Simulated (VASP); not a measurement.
# La (Im-3m) in VASP: relaxation of cell and atoms with PBEsol

Aim: the relaxation of cell and atoms of La with PBEsol.

All numbers are computed with VASP 6.6.1; they aren't measurements. Logs are shortened: lines on timing, memory, paths and dates and some standing lists are left out, and cuts for length are marked.

## 1. The cell of the first run

It takes space group Im-3m (No. 229, cubic). The conventional cell has a = 4.210 Å, b = 4.210 Å, c = 4.210 Å, α = 90.00°, β = 90.00°, γ = 90.00°. La (site symmetry m-3m) has 14 La at 3.65 to 4.21 Å within 4.8 Å.

This isn't the form of La at room conditions, which is double hcp.

## 2. Relaxation of cell and atoms, PBEsol, target pressure 20 GPa, at which the enthalpy is minimised

Contents of INCAR:

```
  PREC = Accurate
  ENCUT = 500
  EDIFF = 1E-7
  ISMEAR = 1
  SIGMA = 0.1
  LREAL = F
  LASPH = T
  NELM = 200
  ALGO = Normal
  ISIF = 3
  LWAVE = F
  LCHARG = F
  GGA = PS
  IBRION = 2
  NSW = 50
  EDIFFG = -0.01
  PSTRESS = 200.0
  GGA_COMPAT = F
  NELMIN = 4
  LMAXMIX = 6
```

Contents of KPOINTS:

```
regular mesh
0
Gamma
  8 8 8
```

Contents of POSCAR:

```
La
1.0
    2.1050000000      2.1050000000      2.1050000000
   -2.1050000000      2.1050000000      2.1050000000
   -2.1050000000     -2.1050000000      2.1050000000
La
1
Direct
    0.0000000000      0.0000000000      0.0000000000
```

Potentials or basis: VASP PAW PBE potentials, release 64 (La).

Command:

```sh
cat potpaw_PBE.64/La/POTCAR > POTCAR
mpirun -np 1 vasp_std > vasp.out
```

OUTCAR:

```text
PREC = Accurate
   ENCUT = 500
   EDIFF = 1E-7
   ISMEAR = 1
   LREAL = F
   LASPH = T
   NELM = 200
   ISIF = 3
   GGA = PS
   IBRION = 2
   NSW = 50
   EDIFFG = -0.01
   PSTRESS = 200.0
   NELMIN = 4

 ion  position               nearest neighbor table
   1  0.000  0.000  0.000-

  LATTYP: Found a body centered cubic cell.
 ALAT       =     4.2100000000

  Lattice vectors:

 A1 = (   2.1050000000,  -2.1050000000,  -2.1050000000)
 A2 = (   2.1050000000,   2.1050000000,   2.1050000000)
 A3 = (  -2.1050000000,  -2.1050000000,   2.1050000000)

Analysis of symmetry for initial positions (statically):
=====================================================================
 Subroutine PRICEL returns:
 Original cell was already a primitive cell.

 Routine SETGRP: Setting up the symmetry group for a
 body centered cubic supercell.

 Subroutine GETGRP returns: Found 48 space group operations
 (whereof 48 operations were pure point group operations)
 out of a pool of 48 trial point group operations.

The static configuration has the point symmetry O_h .

Analysis of symmetry for dynamics (positions and initial velocities):
=====================================================================
 Subroutine PRICEL returns:
 Original cell was already a primitive cell.

 Routine SETGRP: Setting up the symmetry group for a
 body centered cubic supercell.

 Subroutine GETGRP returns: Found 48 space group operations
 (whereof 48 operations were pure point group operations)
 out of a pool of 48 trial point group operations.

The dynamic configuration has the point symmetry O_h .

 Subroutine INISYM returns: Found 48 space group operations
 (whereof 48 operations are pure point group operations),
 and found     1 'primitive' translations

----------------------------------------------------------------------------------------

                                     Primitive cell

  volume of cell :      37.3092

  direct lattice vectors                    reciprocal lattice vectors
     2.105000000  2.105000000  2.105000000     0.237529691  0.000000000  0.237529691
    -2.105000000  2.105000000  2.105000000    -0.237529691  0.237529691  0.000000000
    -2.105000000 -2.105000000  2.105000000     0.000000000 -0.237529691  0.237529691

  length of vectors
     3.645966950  3.645966950  3.645966950     0.335917711  0.335917711  0.335917711

  position of ions in fractional coordinates (direct lattice)
     0.000000000  0.000000000  0.000000000

  ion indices of the primitive-cell ions
   primitive index   ion index
                 1           1

----------------------------------------------------------------------------------------

 KPOINTS: regular mesh
[... 57 lines left out ...]
   NGXF,Y,Z  is equivalent  to a cutoff of  25.53, 25.53, 25.53 a.u.
 SYSTEM =  unknown system
   PREC   = accura    normal or accurate (medium, high low for compatibility)
   ISTART =      0    job   : 0-new  1-cont  2-samecut
   ICHARG =      2    charge: 1-file 2-atom 10-const
   ISPIN  =      1    spin polarized calculation?
   LNONCOLLINEAR =      F non collinear calculations
   LSORBIT =      F    spin-orbit coupling
   LASPH  =      T    aspherical Exc in radial PAW
   ENCUT  =  500.0 eV  36.75 Ry    6.06 a.u.   6.65  6.65  6.65*2*pi/ulx,y,z
   NELM   =    200;   NELMIN=  4; NELMDL= -5     # of ELM steps
   EDIFF  = 0.1E-06   stopping-criterion for ELM
   LREAL  =      F    real-space projection
   EDIFFG = -.1E-01   stopping-criterion for IOM
   NSW    =     50    number of steps for IOM
   IBRION =      2    ionic relax: 0-MD 1-quasi-New 2-CG
   NFREE  =      1    steps in history (QN), initial steepest desc. (CG)
   ISIF   =      3    stress and relaxation
   ISYM   =      2    0-nonsym 1-usesym 2-fastsym
   POTIM  = 0.5000    time-step for ionic-motion
   TEBEG  =    0.0;   TEEND  =   0.0 temperature during run
   PSTRESS=  200.0 pullay stress
   NELECT =      11.0000    total number of electrons
   NUPDOWN=      -1.0000    fix difference up-down
   EMIN   =  10.00;   EMAX   =-10.00  energy-range for DOS
   EFERMI =   0.00;   METHOD = LEGACY
   ISMEAR =     1;   SIGMA  =   0.10  broadening in eV -4-tet -1-fermi 0-gaus
   EFERMI_NEDOS =   21; number of points for ismear=-14 and -15
   IALGO  =     38    algorithm
   IMIX   =      4    mixing-type and parameters
     AMIX     =   0.40;   BMIX     =  1.00
     AMIX_MAG =   1.60;   BMIX_MAG =  1.00
  volume/ion in A,a.u.               =      37.31       251.78
  Fermi-wavevector in a.u.,A,eV,Ry     =   1.089600  2.059045 16.153210  1.187227
  Thomas-Fermi vector in A             =   2.225806
   LORBIT       =      0    0 simple, 1 ext, 2 COOP (PROOUT), +10 PAW based schemes
   GGA     = PS    functional components
   LHFCALC =     F    Hartree Fock is set to
   AEXX    =    0.0000 exact exchange contribution
   IVDW    =     0    specifies the selected vdW correction
   LEPSILON=     F    determine dielectric tensor
   LRPA    =     F    only Hartree local field effects (RPA)
 conjugate gradient relaxation of ions
 non-spin polarized calculation
 Methfessel and Paxton  Order N= 1 SIGMA  =   0.10
  energy-cutoff  :      500.00
  volume of cell :       37.31
 maximum number of plane-waves:       962
   NGX = 13   NGY = 13   NGZ = 13

--------------------------------------- Ionic step        1  -------------------------------------------

 number of electron      11.0000001 magnetization

 Free energy of the ion-electron system (eV)
  ---------------------------------------------------
  ext. energy  EPLUGINS =         0.00000000
  ---------------------------------------------------
  free energy    TOTEN  =        -5.20067516 eV

  energy without entropy =       -5.19993596  energy(sigma->0) =       -5.20042876

 E-fermi :   7.6602     XC(G=0):  -9.6652

 val. band max:        7.6387050460   @ k =   0.5000   0.2500   0.0000
 cond. band min:       7.6697624177   @ k =   0.5000   0.2500   0.1250
 fundamental gap:      0.0310573717
 Fermi energy:         7.6602124247

 k-point     1 :       0.0000    0.0000    0.0000
  band No.  band energies     occupation
      1     -25.1906      2.00000
      2      -8.1195      2.00000
      3      -8.1195      2.00000
      4      -8.1195      2.00000
      5       4.4316      2.00000
      6       9.1500     -0.00000
      7       9.1503     -0.00000
      8       9.1821     -0.00000
      9       9.2089     -0.00000
[... 423 lines left out ...]
--------------------------------------- Ionic step        5  -------------------------------------------

 number of electron      10.9999999 magnetization

 Free energy of the ion-electron system (eV)
  ---------------------------------------------------
  ext. energy  EPLUGINS =         0.00000000
  ---------------------------------------------------
  free energy    TOTEN  =        -4.66146290 eV

  energy without entropy =       -4.66180409  energy(sigma->0) =       -4.66157663

 E-fermi :  12.9584     XC(G=0): -11.7522

 val. band max:       12.9527884744   @ k =   0.1250   0.5000   0.1250
 cond. band min:      12.9742938280   @ k =   0.1250  -0.3750   0.1250
 fundamental gap:      0.0215053536
 Fermi energy:        12.9583705829

 k-point     1 :       0.0000    0.0000    0.0000
  band No.  band energies     occupation
      1     -19.7995      2.00000
      2      -0.7756      2.00000
      3      -0.7756      2.00000
      4      -0.7756      2.00000
      5      11.2528      2.00000
      6      14.9326     -0.00000
      7      14.9326     -0.00000
      8      14.9326     -0.00000
      9      15.0071      0.00000
[... 308 lines left out ...]
  energy  without entropy=       -4.6618040944  energy(sigma->0) =       -4.66157663

  enthalpy is  TOTEN    =        -1.7458887506 eV   P V=        2.9155741446

 reached required accuracy - stopping structural energy minimisation
```

OSZICAR:

```text
N       E                     dE             d eps       ncg     rms          rms(c)
DAV:   1     0.976958591300E+02    0.97696E+02   -0.37257E+03   522   0.148E+03
DAV:   2     0.952092501417E+00   -0.96744E+02   -0.95545E+02   786   0.200E+02
DAV:   3    -0.483910405525E+01   -0.57912E+01   -0.54492E+01   764   0.838E+01
[... 62 lines left out ...]
DAV:   7    -0.466146238145E+01    0.57113E-06   -0.56184E-06   792   0.317E-02    0.290E-03
DAV:   8    -0.466146286608E+01   -0.48463E-06   -0.90374E-07   661   0.107E-02    0.112E-03
DAV:   9    -0.466146271086E+01    0.15522E-06   -0.67606E-08   446   0.330E-03    0.131E-03
DAV:  10    -0.466146287243E+01   -0.16157E-06   -0.23186E-07   540   0.466E-03    0.435E-04
DAV:  11    -0.466146289523E+01   -0.22797E-07   -0.23486E-08   264   0.306E-03
   5 F= -.17458888E+01 E0= -.17460025E+01  d E =-.120253E+01
```

CONTCAR:

```text
La
   1.00000000000000
     1.8007284601014808    1.8007284601014808    1.8007284601014808
    -1.8007284601014808    1.8007284601014808    1.8007284601014808
    -1.8007284601014808   -1.8007284601014808    1.8007284601014808
  La
     1
Direct
     0.0000000000000000    0.0000000000000000    0.0000000000000000

  0.00000000E+00  0.00000000E+00  0.00000000E+00
```

Wall time 1.9 min (1 thread of Intel Xeon (Emerald Rapids), shared host); peak memory 0.19 GiB.

Results:

- Free energy: -4.6615 eV
- Relaxed volume: 23.36 Å³/atom
- Relaxed cell: a = 3.119 Å, b = 3.119 Å, c = 3.119 Å, α = 70.53°, β = 109.47°, γ = 70.53°
- Space group after relaxing (to 0.1 Å): Im-3m (No. 229)
- Energy change on relaxing (the run minimises the enthalpy): +539.2 meV/atom
- Ionic steps: 5
- Pressure after relaxing: 20.0 GPa
- Band gap on the k mesh: zero (an odd number of electrons rules out a gap without spin polarisation)

Step by step:
```tsv
step	energy change (eV)	largest force (eV/Å)	pressure (GPa)	volume (Å³)
1	0.0000	0.0000	-2.06	37.31
2	2.8286	0.0000	110.56	15.88
3	0.4475	0.0000	17.21	24.15
4	0.4944	0.0000	18.65	23.73
5	0.5392	0.0000	20.02	23.36
```

Final structure:
```
CELL_PARAMETERS angstrom
1.80073 1.80073 1.80073
-1.80073 1.80073 1.80073
-1.80073 -1.80073 1.80073
ATOMIC_POSITIONS crystal
La 0.00000 0.00000 0.00000
```

Levels at points of the mesh, in eV from the Fermi level:
| k point | band 2 | band 3 | band 4 | band 5 | band 6 | band 7 | band 8 | band 9 |
| --- | --- | --- | --- | --- | --- | --- | --- | --- |
| (0.00, 0.00, 0.00) | -13.73 | -13.73 | -13.73 | -1.71 | 1.97 | 1.97 | 1.97 | 2.05 |
| (0.50, 0.00, 0.00) | -18.26 | -15.14 | -13.89 | -2.47 | -0.78 | 2.09 | 2.58 | 3.06 |
| (0.50, 0.50, 0.50) | -16.72 | -16.72 | -16.72 | -3.57 | -3.57 | 2.47 | 3.09 | 3.09 |

Caveat: the cell is relaxed towards a set pressure, so the run minimises the enthalpy, not the energy; the volume moved by over 15 % at a fixed basis, so the end points are rough; the PAW data sets were made with another functional, which shifts forces and pressure a little; spin-orbit coupling is left out, which moves the levels of the heavy elements.

The gap in the log of VASP goes by the Fermi energy; the results here count the filled bands.